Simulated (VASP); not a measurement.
# AsS2 (Fd-3m) in VASP: a series of runs

AsS2 is run at these levels: r2SCAN; tasks: single point.

All numbers are computed with VASP 6.6.1; they aren't measurements. Logs are shortened: lines on timing, memory, paths and dates and some standing lists are left out, and cuts for length are marked.

### Step 1. The cell of the first run

Symmetry: Fd-3m, No. 227, cubic system. The conventional cell has a = 7.976 Å, b = 7.976 Å, c = 7.976 Å, α = 90.00°, β = 90.00°, γ = 90.00°. Within 4.3 Å of As (site symmetry -43m) lie 12 S at 3.31 Å and 4 As at 3.45 Å. S (site symmetry -3m) has 6 S at 2.82 Å and 6 As at 3.31 Å within 3.7 Å.

### Step 2. Single point, r2SCAN

File POSCAR:

```
AsS2
1.0
    0.0000000000      3.9882347091      3.9882347091
    3.9882347091      0.0000000000      3.9882347091
    3.9882347091      3.9882347091      0.0000000000
As S
2 4
Direct
    0.0000000000      0.0000000000      0.0000000000
    0.2500000000      0.2500000000      0.2500000000
    0.6250000000      0.6250000000      0.6250000000
    0.1250000000      0.6250000000      0.6250000000
    0.6250000000      0.6250000000      0.1250000000
    0.6250000000      0.1250000000      0.6250000000
```

File INCAR.step1:

```
SYSTEM = AsS2
PREC = Accurate ; ENCUT = 550
ISMEAR = 0 ; SIGMA = 0.1
LREAL = .False. ; LASPH = .True.
NELM = 120 ; NBANDS = 26
GGA = PE ; ALGO = Normal
EDIFF = 1E-5 ; LWAVE = .True.
LCHARG = .False. ; GGA_COMPAT = .False.
```

File INCAR.step2:

```
SYSTEM = AsS2
PREC = Accurate ; ENCUT = 550
EDIFF = 1E-6 ; ISMEAR = 0
SIGMA = 0.1 ; LREAL = .False.
LASPH = .True. ; NELM = 120
ALGO = Normal ; ISIF = 2
LWAVE = .False. ; LCHARG = .False.
METAGGA = R2SCAN ; LMIXTAU = .True.
NBANDS = 26 ; ISTART = 1
GGA_COMPAT = .False.
```

File KPOINTS:

```
regular mesh
0
Gamma
  4 4 4
  0 0 0
```

Potentials or basis: VASP PAW PBE potentials, release 64 (As, S).

On the command line:

```console
$ cat potpaw_PBE.64/As/POTCAR potpaw_PBE.64/S/POTCAR > POTCAR
$ cp INCAR.step1 INCAR
$ mpirun -np 1 vasp_std > vasp.out
$ cp INCAR.step2 INCAR
$ mpirun -np 1 vasp_std > vasp.out
```

OUTCAR:

```text
SYSTEM = AsS2
   PREC = Accurate
   ENCUT = 550
   EDIFF = 1E-6
   ISMEAR = 0
   LREAL = .False.
   LASPH = .True.
   NELM = 120
   ISIF = 2
   METAGGA = R2SCAN
   ISTART = 1

 ion  position               nearest neighbor table
   1  0.000  0.000  0.000-
   2  0.250  0.250  0.250-
   3  0.625  0.625  0.625-
   4  0.125  0.625  0.625-
   5  0.625  0.625  0.125-
   6  0.625  0.125  0.625-

  LATTYP: Found a face centered cubic cell.
 ALAT       =     7.9764694182

  Lattice vectors:

 A1 = (   0.0000000000,   3.9882347091,   3.9882347091)
 A2 = (   3.9882347091,   0.0000000000,   3.9882347091)
 A3 = (   3.9882347091,   3.9882347091,   0.0000000000)

Analysis of symmetry for initial positions (statically):
=====================================================================
 Subroutine PRICEL returns:
 Original cell was already a primitive cell.

 Routine SETGRP: Setting up the symmetry group for a
 face centered cubic supercell.

 Subroutine GETGRP returns: Found 48 space group operations
 (whereof 24 operations were pure point group operations)
 out of a pool of 48 trial point group operations.

The static configuration has the point symmetry T_d .
 The point group associated with its full space group is O_h .

Analysis of symmetry for dynamics (positions and initial velocities):
=====================================================================
 Subroutine PRICEL returns:
 Original cell was already a primitive cell.

 Routine SETGRP: Setting up the symmetry group for a
 face centered cubic supercell.

 Subroutine GETGRP returns: Found 48 space group operations
 (whereof 24 operations were pure point group operations)
 out of a pool of 48 trial point group operations.

The dynamic configuration has the point symmetry T_d .
 The point group associated with its full space group is O_h .

 Subroutine INISYM returns: Found 48 space group operations
 (whereof 24 operations are pure point group operations),
 and found     1 'primitive' translations

----------------------------------------------------------------------------------------

                                     Primitive cell

  volume of cell :     126.8739

  direct lattice vectors                    reciprocal lattice vectors
     0.000000000  3.988234709  3.988234709    -0.125368750  0.125368750  0.125368750
     3.988234709  0.000000000  3.988234709     0.125368750 -0.125368750  0.125368750
     3.988234709  3.988234709  0.000000000     0.125368750  0.125368750 -0.125368750

  length of vectors
     5.640215616  5.640215616  5.640215616     0.217145045  0.217145045  0.217145045

  position of ions in fractional coordinates (direct lattice)
     0.000000000  0.000000000  0.000000000
     0.250000000  0.250000000  0.250000000
     0.625000000  0.625000000  0.625000000
     0.125000000  0.625000000  0.625000000
     0.625000000  0.625000000  0.125000000
     0.625000000  0.125000000  0.625000000

  ion indices of the primitive-cell ions
   primitive index   ion index
                 1           1
                 2           2
                 3           3
                 4           4
                 5           5
                 6           6

----------------------------------------------------------------------------------------

 KPOINTS: regular mesh

Automatic generation of k-mesh.
 Grid dimensions read from file:
 generate k-points for:    4    4    4

 Generating k-lattice:

  Cartesian coordinates                     Fractional coordinates (reciprocal lattice)
    -0.031342187  0.031342187  0.031342187     0.250000000  0.000000000  0.000000000
     0.031342187 -0.031342187  0.031342187     0.000000000  0.250000000  0.000000000
     0.031342187  0.031342187 -0.031342187     0.000000000  0.000000000  0.250000000

  Length of vectors
     0.054286261  0.054286261  0.054286261

  Shift w.r.t. Gamma in fractional coordinates (k-lattice)
     0.000000000  0.000000000  0.000000000

 Subroutine IBZKPT returns following result:
 ===========================================

 Found      8 irreducible k-points:

 Following reciprocal coordinates:
            Coordinates               Weight
  0.000000  0.000000  0.000000      1.000000
  0.250000  0.000000  0.000000      8.000000
  0.500000  0.000000  0.000000      4.000000
  0.250000  0.250000  0.000000      6.000000
  0.500000  0.250000  0.000000     24.000000
 -0.250000  0.250000  0.000000     12.000000
  0.500000  0.500000  0.000000      3.000000
 -0.250000  0.500000  0.250000      6.000000
   k-points           NKPTS =      8   k-points in BZ     NKDIM =      8   number of bands    NBANDS=     26
   number of dos      NEDOS =    301   number of ions     NIONS =      6
   total plane-waves  NPLWV = 110592
   dimension x,y,z NGX =    48 NGY =   48 NGZ =   48
   dimension x,y,z NGXF=    96 NGYF=   96 NGZF=   96
   ions per type =               2   4
   NGX,Y,Z   is equivalent  to a cutoff of  14.15, 14.15, 14.15 a.u.
   NGXF,Y,Z  is equivalent  to a cutoff of  28.30, 28.30, 28.30 a.u.
 SYSTEM =  AsS2
   PREC   = accura    normal or accurate (medium, high low for compatibility)
   ISTART =      1    job   : 0-new  1-cont  2-samecut
   ICHARG =      0    charge: 1-file 2-atom 10-const
   ISPIN  =      1    spin polarized calculation?
   LNONCOLLINEAR =      F non collinear calculations
   LSORBIT =      F    spin-orbit coupling
   LASPH  =      T    aspherical Exc in radial PAW
   ENCUT  =  550.0 eV  40.42 Ry    6.36 a.u.  10.79 10.79 10.79*2*pi/ulx,y,z
   NELM   =    120;   NELMIN=  2; NELMDL=  0     # of ELM steps
   EDIFF  = 0.1E-05   stopping-criterion for ELM
   LREAL  =      F    real-space projection
   EDIFFG = 0.1E-04   stopping-criterion for IOM
   NSW    =      0    number of steps for IOM
   IBRION =     -1    ionic relax: 0-MD 1-quasi-New 2-CG
   NFREE  =      0    steps in history (QN), initial steepest desc. (CG)
   ISIF   =      2    stress and relaxation
   ISYM   =      2    0-nonsym 1-usesym 2-fastsym
   POTIM  = 0.5000    time-step for ionic-motion
   TEBEG  =    0.0;   TEEND  =   0.0 temperature during run
   PSTRESS=    0.0 pullay stress
   NELECT =      34.0000    total number of electrons
   NUPDOWN=      -1.0000    fix difference up-down
   EMIN   =  10.00;   EMAX   =-10.00  energy-range for DOS
   EFERMI =   0.00;   METHOD = LEGACY
   ISMEAR =     0;   SIGMA  =   0.10  broadening in eV -4-tet -1-fermi 0-gaus
   EFERMI_NEDOS =   21; number of points for ismear=-14 and -15
   IALGO  =     38    algorithm
   IMIX   =      4    mixing-type and parameters
     AMIX     =   0.40;   BMIX     =  1.00
     AMIX_MAG =   1.60;   BMIX_MAG =  1.00
  volume/ion in A,a.u.               =      21.15       142.70
  Fermi-wavevector in a.u.,A,eV,Ry     =   1.055465  1.994539 15.156972  1.114006
  Thomas-Fermi vector in A             =   2.190664
   LORBIT       =      0    0 simple, 1 ext, 2 COOP (PROOUT), +10 PAW based schemes
   METAGGA = R2SCAN    functional components
   LHFCALC =     F    Hartree Fock is set to
   AEXX    =    0.0000 exact exchange contribution
   IVDW    =     0    specifies the selected vdW correction
   LEPSILON=     F    determine dielectric tensor
   LRPA    =     F    only Hartree local field effects (RPA)
 non-spin polarized calculation
 Gauss-broadening in eV      SIGMA  =   0.10
  energy-cutoff  :      550.00
  volume of cell :      126.87
 maximum number of plane-waves:      3733
 NGX is ok and might be reduce to    48

 number of electron      33.9999995 magnetization

 Free energy of the ion-electron system (eV)
  ---------------------------------------------------
  ext. energy  EPLUGINS =         0.00000000
  ---------------------------------------------------
  free energy    TOTEN  =       -52.56939341 eV

  energy without entropy =      -52.54399049  energy(sigma->0) =      -52.55669195

 E-fermi :   4.4634     XC(G=0): -10.4425

 val. band max:        4.3952930454   @ k =   0.2500   0.2500   0.0000
 cond. band min:       4.5037976960   @ k =  -0.2500   0.2500   0.0000
 fundamental gap:      0.1085046506
 Fermi energy:         4.4633594165

 k-point     1 :       0.0000    0.0000    0.0000
  band No.  band energies     occupation
      1     -11.1869      2.00000
      2      -7.4751      2.00000
      3      -7.4751      2.00000
      4      -7.4751      2.00000
      5      -6.3636      2.00000
      6      -5.3434      2.00000
[... 18 lines left out ...]
     25      11.5350      0.00000
     26      12.8039      0.00000

 k-point     2 :       0.2500    0.0000    0.0000
  band No.  band energies     occupation
      1     -10.8849      2.00000
      2      -8.2296      2.00000
      3      -7.5137      2.00000
      4      -7.5137      2.00000
      5      -6.4260      2.00000
      6      -5.5006      2.00000
[... 18 lines left out ...]
     25      12.4065      0.00000
     26      13.5064      0.00000

 k-point     3 :       0.5000    0.0000    0.0000
  band No.  band energies     occupation
      1     -10.3633      2.00000
      2      -9.1264      2.00000
      3      -7.5510      2.00000
      4      -7.5510      2.00000
      5      -6.3893      2.00000
      6      -5.7446      2.00000
[... 18 lines left out ...]
     25      11.3473      0.00000
     26      12.7059      0.00000

 k-point     4 :       0.2500    0.2500    0.0000
  band No.  band energies     occupation
      1     -10.7763      2.00000
      2      -8.3007      2.00000
      3      -7.5794      2.00000
      4      -7.5794      2.00000
      5      -6.5106      2.00000
      6      -5.6782      2.00000
[... 18 lines left out ...]
     25      12.4648      0.00000
     26      12.9834      0.00000

 k-point     5 :       0.5000    0.2500    0.0000
  band No.  band energies     occupation
      1     -10.1980      2.00000
      2      -9.1164      2.00000
      3      -7.8614      2.00000
      4      -7.6160      2.00000
      5      -6.3153      2.00000
      6      -5.9831      2.00000
[... 18 lines left out ...]
     25      12.1842      0.00000
     26      12.6363      0.00000

 k-point     6 :      -0.2500    0.2500    0.0000
  band No.  band energies     occupation
      1     -10.4333      2.00000
      2      -8.8212      2.00000
      3      -7.8980      2.00000
      4      -7.5523      2.00000
      5      -6.2555      2.00000
      6      -5.8370      2.00000
[... 18 lines left out ...]
     25      12.1403      0.00000
     26      12.8248      0.00000

 k-point     7 :       0.5000    0.5000    0.0000
  band No.  band energies     occupation
      1      -9.6761      2.00000
      2      -9.6761      2.00000
      3      -7.6781      2.00000
      4      -7.6781      2.00000
      5      -6.3887      2.00000
      6      -6.3887      2.00000
[... 18 lines left out ...]
     25      13.0726      0.00000
     26      13.0802      0.00000

 k-point     8 :      -0.2500    0.5000    0.2500
  band No.  band energies     occupation
      1      -9.6428      2.00000
      2      -9.6428      2.00000
      3      -7.8682      2.00000
      4      -7.8682      2.00000
      5      -6.1488      2.00000
      6      -6.1488      2.00000
[... 18 lines left out ...]
     25      12.7522      0.00000
     26      12.7526      0.00000

------------------------ aborting loop because EDIFF is reached ----------------------------------------

  FORCE on cell =-STRESS in cart. coord.  units (eV):
  Direction    XX          YY          ZZ          XY          YZ          ZX
  --------------------------------------------------------------------------------------
  -------------------------------------------------------------------------------------
  Total       -6.4522721     -6.4522721     -6.4522721      0.0000000      0.0000000     -0.0000000
  in kB      -81.4800208    -81.4800208    -81.4800208      0.0000000      0.0000000     -0.0000000
  external PRESSURE =     -81.4800208 kB  Pullay stress =       0.0000000 kB

 VOLUME and BASIS-vectors are now :
 -----------------------------------------------------------------------------
  energy-cutoff  :      550.00
  volume of cell :      126.87
      direct lattice vectors                 reciprocal lattice vectors
     0.000000000  3.988234709  3.988234709    -0.125368750  0.125368750  0.125368750
     3.988234709  0.000000000  3.988234709     0.125368750 -0.125368750  0.125368750
     3.988234709  3.988234709  0.000000000     0.125368750  0.125368750 -0.125368750

 POSITION                                       TOTAL-FORCE (eV/Angst)
 -----------------------------------------------------------------------------------
      0.00000      0.00000      0.00000        -0.000000     -0.000000     -0.000000
      1.99412      1.99412      1.99412         0.000000      0.000000      0.000000
      4.98529      4.98529      4.98529        -0.000000      0.000000     -0.000000
      4.98529      2.99118      2.99118        -0.000000      0.000000     -0.000000
      2.99118      2.99118      4.98529        -0.000000      0.000000     -0.000000
      2.99118      4.98529      2.99118        -0.000000      0.000000     -0.000000
 -----------------------------------------------------------------------------------
    total drift:                                0.000000     -0.000000     -0.000000

  FREE ENERGIE OF THE ION-ELECTRON SYSTEM (eV)
  ---------------------------------------------------
  free  energy   TOTEN  =       -52.5693934072 eV

  energy  without entropy=      -52.5439904874  energy(sigma->0) =      -52.55669195
```

It took 2.2 min on 1 thread of Intel Xeon 8481C, shared host; peak memory 0.36 GiB.

Results:

```
Free energy            : -52.5694 eV
Pressure               : -8.1 GPa
Band gap on the k mesh : zero (bands 17 and 18 overlap by 1.10 eV)
```

Levels at points of the mesh, in eV from the Fermi level:
```
           k point  band 13  band 14  band 15  band 16  band 17  band 18  band 19  band 20
(0.00, 0.00, 0.00)    -2.07    -2.07    -2.07     0.96     0.96     0.96     1.04     1.04
(0.50, 0.00, 0.00)    -2.16    -2.16    -1.97    -1.05     0.17     0.17     0.99     1.01
(0.50, 0.50, 0.00)    -1.99    -1.99    -1.80    -1.80     0.15     0.15     0.53     0.53
```

Caveat: the cell stands under tension; the PAW data sets were made with another functional, which shifts forces and pressure a little.

### Step 3. Single point, r2SCAN

This run uses another cell than the first one, of 17.54 Å³/atom.

File POSCAR:

```
AsS2
1.0
    0.0000000000      3.7476045053      3.7476045053
    3.7476045053      0.0000000000      3.7476045053
    3.7476045053      3.7476045053      0.0000000000
As S
2 4
Direct
    0.5000000000      0.5000000000      0.5000000000
    0.7500000000      0.7500000000      0.7500000000
    0.1250000000      0.1250000000      0.1250000000
    0.6250000000      0.1250000000      0.1250000000
    0.1250000000      0.1250000000      0.6250000000
    0.1250000000      0.6250000000      0.1250000000
```

File INCAR.step1:

```
ALGO     = Normal         # electronic algorithm
EDIFF    = 1E-5           # SCF threshold, eV
ENCUT    = 550            # plane-wave cutoff, eV
GGA      = PE             # functional
GGA_COMPAT= F            
ISMEAR   = 0              # smearing method
LASPH    = T              # aspherical terms in the spheres
LCHARG   = F              # write CHGCAR
LREAL    = F              # projectors in reciprocal space
LWAVE    = T              # write WAVECAR
NBANDS   = 26             # bands
NELM     = 120            # most SCF steps
PREC     = Accurate       # precision mode
SIGMA    = 0.1            # smearing width, eV
```

File INCAR.step2:

```
ALGO     = Normal         # electronic algorithm
EDIFF    = 1E-6           # SCF threshold, eV
ENCUT    = 550            # plane-wave cutoff, eV
GGA_COMPAT= F            
ISIF     = 2              # what is computed and relaxed
ISMEAR   = 0              # smearing method
ISTART   = 1            
LASPH    = T              # aspherical terms in the spheres
LCHARG   = F              # write CHGCAR
LMIXTAU  = T            
LREAL    = F              # projectors in reciprocal space
LWAVE    = F              # write WAVECAR
METAGGA  = R2SCAN         # meta-GGA
NBANDS   = 26             # bands
NELM     = 120            # most SCF steps
PREC     = Accurate       # precision mode
SIGMA    = 0.1            # smearing width, eV
```

File KPOINTS:

```
k-points
0
Gamma
  10 10 10
```

Potentials or basis: VASP PAW PBE potentials, release 64 (As, S).

On the command line:

```console
$ cat potpaw_PBE.64/As/POTCAR potpaw_PBE.64/S/POTCAR > POTCAR
$ cp INCAR.step1 INCAR
$ mpirun -np 1 vasp_std > vasp.out
$ cp INCAR.step2 INCAR
$ mpirun -np 1 vasp_std > vasp.out
```

Run time: 8.1 min. Hardware: 1 thread of Intel Xeon 8481C, shared host; peak memory 0.35 GiB.

It converged, with:

| Item | Value |
| --- | --- |
| Free energy | -53.6258 eV |
| Pressure | -0.2 GPa |
| Band gap on the k mesh | zero (bands 17 and 18 overlap by 1.94 eV) |

Levels at points of the mesh, in eV from the Fermi level:
```csv
k point,band 15,band 16,band 17,band 18,band 19,band 20
"(0.00, 0.00, 0.00)",-2.88,1.14,1.14,1.14,1.26,1.26
"(0.50, 0.00, 0.00)",-2.16,-1.11,0.13,0.13,1.20,1.29
"(0.50, 0.50, 0.00)",-2.50,-2.50,0.02,0.02,0.52,0.52
```

Caveat: the PAW data sets were made with another functional, which shifts forces and pressure a little.

The gap in the log of VASP goes by the Fermi energy; the results here count the filled bands.